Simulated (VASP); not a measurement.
# BPtF6 (R-3) in VASP: single point with PBE+U

Aim: the single point of BPtF6 with PBE+U.

All numbers are computed with VASP 6.6.1; they aren't measurements. Logs are shortened: lines on timing, memory, paths and dates and some standing lists are left out, and cuts for length are marked.

### Step 1. The cell of the first run

Symmetry: R-3, No. 148, trigonal system. The conventional cell has a = 4.783 Å, b = 4.783 Å, c = 12.774 Å, α = 90.00°, β = 90.00°, γ = 120.00°. Within 2.2 Å of B (site symmetry -3) lie 6 F at 1.63 Å. Within 2.2 Å of F (site symmetry 1) lie 1 B at 1.63 Å and 1 Pt at 2.10 Å. Pt (site symmetry -3) has 6 F at 2.10 Å within 2.8 Å.

### Step 2. Single point, PBE+U

INCAR

```
PREC = Accurate
ENCUT = 700
EDIFF = 1E-6
ISMEAR = -1
SIGMA = 0.0476
LREAL = F
LASPH = T
NELM = 200
ALGO = Normal
ISIF = 2
LWAVE = F
LCHARG = F
LMAXMIX = 4
LDAU = T
LDAUTYPE = 2
LDAUL = -1 -1 2
LDAUU = 0 0 5
LDAUJ = 0 0 0
LDAUPRINT = 1
GGA = PE
NBANDS = 42
GGA_COMPAT = F
```

KPOINTS

```
Automatic mesh
0
Gamma
  5 5 5
```

POSCAR

```
BPtF6
1.0
    4.7830511239     -0.0000002816     -0.0000001758
   -2.3915253180      4.1422439217     -0.0000000643
   -2.3915253241      1.3807482243      4.2580705868
B F Pt
1 6 1
Direct
    0.5000000000      0.5000000000      0.5000000000
    0.2899416797      0.1490523404      0.7179647672
    0.8509476596      0.4229245721      0.7179647672
    0.5770754279      0.7100583203      0.7179647672
    0.7100583203      0.8509476596      0.2820352328
    0.1490523404      0.5770754279      0.2820352328
    0.4229245721      0.2899416797      0.2820352328
    0.0000000000      0.0000000000      0.0000000000
```

Potentials or basis: VASP PAW PBE potentials, release 64 (B, F, Pt_sv_GW).

Run with:

```bash
cat potpaw_PBE.64/B/POTCAR potpaw_PBE.64/F/POTCAR potpaw_PBE.64/Pt_sv_GW/POTCAR > POTCAR
mpirun -np 1 vasp_std > vasp.out
```

OUTCAR:

```text
PREC = Accurate
   ENCUT = 700
   EDIFF = 1E-6
   ISMEAR = -1
   LREAL = F
   LASPH = T
   NELM = 200
   ISIF = 2
   GGA = PE

 ion  position               nearest neighbor table
   1  0.500  0.500  0.500-   2 1.63   5 1.63   4 1.63   7 1.63   6 1.63   3 1.63
   2  0.290  0.149  0.718-   1 1.63   8 2.10
   3  0.851  0.423  0.718-   1 1.63   8 2.10
   4  0.577  0.710  0.718-   1 1.63   8 2.10
   5  0.710  0.851  0.282-   1 1.63   8 2.10
   6  0.149  0.577  0.282-   1 1.63   8 2.10
   7  0.423  0.290  0.282-   1 1.63   8 2.10
   8  0.000  0.000  0.000-   3 2.10   6 2.10   5 2.10   2 2.10   4 2.10   7 2.10

  LATTYP: Found a trigonal (rhomboedric) cell.
 ALAT       =     5.0751378461
 COS(alpha) =     0.5558963273

  Lattice vectors:

 A1 = (  -0.0000000061,  -2.7614956974,   4.2580706511)
 A2 = (   2.3915257998,   1.3807479427,   4.2580704110)
 A3 = (  -2.3915253241,   1.3807482243,   4.2580705868)

Analysis of symmetry for initial positions (statically):
=====================================================================
 Subroutine PRICEL returns:
 Original cell was already a primitive cell.

 Routine SETGRP: Setting up the symmetry group for a
 trigonal (rhombohedral) supercell.

 Subroutine GETGRP returns: Found  6 space group operations
 (whereof  6 operations were pure point group operations)
 out of a pool of 12 trial point group operations.

The static configuration has the point symmetry S_6 .

Analysis of symmetry for dynamics (positions and initial velocities):
=====================================================================
 Subroutine PRICEL returns:
 Original cell was already a primitive cell.

 Routine SETGRP: Setting up the symmetry group for a
 trigonal (rhombohedral) supercell.

 Subroutine GETGRP returns: Found  6 space group operations
 (whereof  6 operations were pure point group operations)
 out of a pool of 12 trial point group operations.

The dynamic configuration has the point symmetry S_6 .

 Subroutine INISYM returns: Found  6 space group operations
 (whereof  6 operations are pure point group operations),
 and found     1 'primitive' translations

----------------------------------------------------------------------------------------

                                     Primitive cell

  volume of cell :      84.3633

  direct lattice vectors                    reciprocal lattice vectors
     4.783051124 -0.000000282 -0.000000176     0.209071578  0.120707517  0.078282705
    -2.391525318  4.142243922 -0.000000064     0.000000011  0.241415050 -0.078282726
    -2.391525324  1.380748224  4.258070587     0.000000009  0.000000009  0.234848152

  length of vectors
     4.783051124  4.783051124  5.075137846     0.253790093  0.253790093  0.234848152

  position of ions in fractional coordinates (direct lattice)
     0.500000000  0.500000000  0.500000000
     0.289941680  0.149052340  0.717964767
     0.850947660  0.422924572  0.717964767
     0.577075428  0.710058320  0.717964767
     0.710058320  0.850947660  0.282035233
     0.149052340  0.577075428  0.282035233
     0.422924572  0.289941680  0.282035233
     0.000000000  0.000000000  0.000000000

  ion indices of the primitive-cell ions
   primitive index   ion index
                 1           1
                 2           2
                 3           3
                 4           4
                 5           5
                 6           6
                 7           7
                 8           8

----------------------------------------------------------------------------------------

[... 60 lines left out ...]
   ICHARG =      2    charge: 1-file 2-atom 10-const
   ISPIN  =      1    spin polarized calculation?
   LNONCOLLINEAR =      F non collinear calculations
   LSORBIT =      F    spin-orbit coupling
   LASPH  =      T    aspherical Exc in radial PAW
   ENCUT  =  700.0 eV  51.45 Ry    7.17 a.u.  10.32 10.32 10.95*2*pi/ulx,y,z
   NELM   =    200;   NELMIN=  2; NELMDL= -5     # of ELM steps
   EDIFF  = 0.1E-05   stopping-criterion for ELM
   LREAL  =      F    real-space projection
   EDIFFG = 0.1E-04   stopping-criterion for IOM
   NSW    =      0    number of steps for IOM
   IBRION =     -1    ionic relax: 0-MD 1-quasi-New 2-CG
   NFREE  =      0    steps in history (QN), initial steepest desc. (CG)
   ISIF   =      2    stress and relaxation
   ISYM   =      2    0-nonsym 1-usesym 2-fastsym
   POTIM  = 0.5000    time-step for ionic-motion
   TEBEG  =    0.0;   TEEND  =   0.0 temperature during run
   PSTRESS=    0.0 pullay stress
   NELECT =      63.0000    total number of electrons
   NUPDOWN=      -1.0000    fix difference up-down
   EMIN   =  10.00;   EMAX   =-10.00  energy-range for DOS
   EFERMI =   0.00;   METHOD = LEGACY
   ISMEAR =    -1;   SIGMA  =   0.05  broadening in eV -4-tet -1-fermi 0-gaus
   EFERMI_NEDOS =   21; number of points for ismear=-14 and -15
   IALGO  =     38    algorithm
   IMIX   =      4    mixing-type and parameters
     AMIX     =   0.40;   BMIX     =  1.00
     AMIX_MAG =   1.60;   BMIX_MAG =  1.00
  volume/ion in A,a.u.               =      10.55        71.16
  Fermi-wavevector in a.u.,A,eV,Ry     =   1.485265  2.806743 30.014602  2.206011
  Thomas-Fermi vector in A             =   2.598698
   LORBIT       =      0    0 simple, 1 ext, 2 COOP (PROOUT), +10 PAW based schemes
 LDA+U is selected, type is set to LDAUTYPE =  2
   angular momentum for each species LDAUL =    -1   -1    2
   U (eV)           for each species LDAUU =   0.0  0.0  5.0
   J (eV)           for each species LDAUJ =   0.0  0.0  0.0
   GGA     = PE    functional components
   LHFCALC =     F    Hartree Fock is set to
   AEXX    =    0.0000 exact exchange contribution
   IVDW    =     0    specifies the selected vdW correction
   LEPSILON=     F    determine dielectric tensor
   LRPA    =     F    only Hartree local field effects (RPA)
 non-spin polarized calculation
  energy-cutoff  :      700.00
  volume of cell :       84.36
 maximum number of plane-waves:      3571
 NGX is ok and might be reduce to    42

atom =   8  type =  3  l = 2

 onsite density matrix

spin component  1

  0.7990 -0.2013  0.0000  0.1211  0.0000
 -0.2013  0.6349  0.0000  0.0000  0.1211
  0.0000  0.0000  0.9683  0.0000 -0.0000
  0.1211  0.0000  0.0000  0.6349  0.2013
  0.0000  0.1211 -0.0000  0.2013  0.7990

spin component  2

  0.7990 -0.2013  0.0000  0.1211  0.0000
 -0.2013  0.6349  0.0000  0.0000  0.1211
  0.0000  0.0000  0.9683  0.0000 -0.0000
  0.1211  0.0000  0.0000  0.6349  0.2013
  0.0000  0.1211 -0.0000  0.2013  0.7990

 occupancies and eigenvectors

  o =  0.4681  v =  0.5018  0.3962  0.0000 -0.7127  0.2886  0.0000  0.0000  0.0000  0.0000  0.0000      0.0000  0.0000  0.0000  0.0000  0.0000  0.0000  0.0000  0.0000  0.0000  0.0000
  o =  0.4681  v =  0.0000  0.0000  0.0000  0.0000  0.0000  0.5018  0.3962  0.0000 -0.7127  0.2886      0.0000  0.0000  0.0000  0.0000  0.0000  0.0000  0.0000  0.0000  0.0000  0.0000
  o =  0.4681  v =  0.2886  0.7127 -0.0000  0.3962 -0.5018  0.0000  0.0000  0.0000  0.0000  0.0000      0.0000  0.0000  0.0000  0.0000  0.0000  0.0000  0.0000  0.0000  0.0000  0.0000
  o =  0.4681  v =  0.0000  0.0000  0.0000  0.0000  0.0000  0.2886  0.7127 -0.0000  0.3962 -0.5018      0.0000  0.0000  0.0000  0.0000  0.0000  0.0000  0.0000  0.0000  0.0000  0.0000
  o =  0.9658  v =  0.0000  0.0000  0.0000  0.0000  0.0000 -0.6146  0.5700 -0.0000  0.1012  0.5359      0.0000  0.0000  0.0000  0.0000  0.0000  0.0000  0.0000  0.0000  0.0000  0.0000
  o =  0.9658  v = -0.6146  0.5700 -0.0000  0.1012  0.5359  0.0000  0.0000  0.0000  0.0000  0.0000      0.0000  0.0000  0.0000  0.0000  0.0000  0.0000  0.0000  0.0000  0.0000  0.0000
  o =  0.9658  v =  0.0000  0.0000  0.0000  0.0000  0.0000  0.5359 -0.1012 -0.0000  0.5700  0.6146      0.0000  0.0000  0.0000  0.0000  0.0000  0.0000  0.0000  0.0000  0.0000  0.0000
  o =  0.9658  v =  0.5359 -0.1012 -0.0000  0.5700  0.6146  0.0000  0.0000  0.0000  0.0000  0.0000      0.0000  0.0000  0.0000  0.0000  0.0000  0.0000  0.0000  0.0000  0.0000  0.0000
  o =  0.9683  v = -0.0000  0.0000  1.0000  0.0000  0.0000  0.0000  0.0000  0.0000  0.0000  0.0000      0.0000  0.0000  0.0000  0.0000  0.0000  0.0000  0.0000  0.0000  0.0000  0.0000
  o =  0.9683  v =  0.0000  0.0000  0.0000  0.0000  0.0000 -0.0000  0.0000  1.0000  0.0000  0.0000      0.0000  0.0000  0.0000  0.0000  0.0000  0.0000  0.0000  0.0000  0.0000  0.0000

 number of electron      62.9999995 magnetization

 Free energy of the ion-electron system (eV)
  ---------------------------------------------------
  ext. energy  EPLUGINS =         0.00000000
  ---------------------------------------------------
  free energy    TOTEN  =       -32.07837023 eV

  energy without entropy =      -32.01543066  energy(sigma->0) =      -32.04690045

 E-fermi :   2.7039     XC(G=0): -10.5112

 val. band max:        2.6939049371   @ k =   0.4000   0.2000  -0.0000
 cond. band min:       2.7104700273   @ k =   0.4000   0.4000  -0.4000
 fundamental gap:      0.0165650901
 Fermi energy:         2.7038859679

 k-point     1 :       0.0000    0.0000    0.0000
  band No.  band energies     occupation
      1     -96.5574      2.00000
      2     -50.9273      2.00000
      3     -50.9273      2.00000
      4     -50.9087      2.00000
      5     -22.8917      2.00000
      6     -21.2866      2.00000
[... 1024 lines left out ...]
     41      14.6982      0.00000
     42      15.8313      0.00000

------------------------ aborting loop because EDIFF is reached ----------------------------------------

  FORCE on cell =-STRESS in cart. coord.  units (eV):
  Direction    XX          YY          ZZ          XY          YZ          ZX
  --------------------------------------------------------------------------------------
  -------------------------------------------------------------------------------------
  Total       -0.4908331     -0.4908331     -0.3343161      0.0000003      0.0000000      0.0000000
  in kB       -9.3216095     -9.3216095     -6.3491322      0.0000048      0.0000001      0.0000001
  external PRESSURE =      -8.3307838 kB  Pullay stress =       0.0000000 kB

 VOLUME and BASIS-vectors are now :
 -----------------------------------------------------------------------------
  energy-cutoff  :      700.00
  volume of cell :       84.36
      direct lattice vectors                 reciprocal lattice vectors
     4.783051124 -0.000000282 -0.000000176     0.209071578  0.120707517  0.078282705
    -2.391525318  4.142243922 -0.000000064     0.000000011  0.241415050 -0.078282726
    -2.391525324  1.380748224  4.258070587     0.000000009  0.000000009  0.234848152

 POSITION                                       TOTAL-FORCE (eV/Angst)
 -----------------------------------------------------------------------------------
      0.00000      2.76150      2.12904         0.000000      0.000000     -0.000000
     -0.68669      1.60874      3.05714        -0.096373     -0.025043      0.093149
      1.34166      2.74319      3.05714         0.069875     -0.070940      0.093149
     -0.65497      3.93256      3.05714         0.026498      0.095983      0.093149
      0.68669      3.91425      1.20093         0.096373      0.025043     -0.093149
     -1.34166      2.77981      1.20093        -0.069875      0.070940     -0.093149
      0.65497      1.59043      1.20093        -0.026498     -0.095983     -0.093149
      0.00000      0.00000      0.00000         0.000000      0.000000     -0.000000
 -----------------------------------------------------------------------------------
    total drift:                                0.000000     -0.000000     -0.000000

  FREE ENERGIE OF THE ION-ELECTRON SYSTEM (eV)
  ---------------------------------------------------
  free  energy   TOTEN  =       -32.0783702313 eV

  energy  without entropy=      -32.0154306610  energy(sigma->0) =      -32.04690045
```

Wall time 64 s (1 thread of Intel Xeon 6975P-C (Granite Rapids), shared host); peak memory 0.34 GiB.

Results:

```
Free energy            : -32.0784 eV
Pressure               : -0.8 GPa
Largest force          : 0.136 eV/Å
Band gap on the k mesh : zero (an odd number of electrons rules out a gap without spin polarisation)
```

Forces on the atoms (eV/Å):
```
B    0.000  0.000  0.000
F   -0.096 -0.025  0.093
F    0.070 -0.071  0.093
F    0.026  0.096  0.093
F    0.096  0.025 -0.093
F   -0.070  0.071 -0.093
F   -0.026 -0.096 -0.093
Pt   0.000  0.000  0.000
```

Stress tensor (GPa, compression positive):
```
-0.93  0.00  0.00
 0.00 -0.93  0.00
 0.00  0.00 -0.63
```

Levels at points of the mesh, in eV from the Fermi level:
```
           k point  band 29  band 30  band 31  band 32  band 33  band 34
(0.00, 0.00, 0.00)    -3.49    -3.35    -3.35     0.35     0.35     2.86
```

Eigenvalues of the final occupation matrices:
```csv
site,spin,trace,eigenvalues
site 8 d,1,3.84,0.47 0.47 0.97 0.97 0.97
site 8 d,2,3.84,0.47 0.47 0.97 0.97 0.97
```

Caveat: spin-orbit coupling is left out, which moves the levels of the heavy elements; an odd number of electrons without spin polarisation forces a metal; a magnetic or distorted state may lie lower; U without spin polarisation on a metal has little footing.
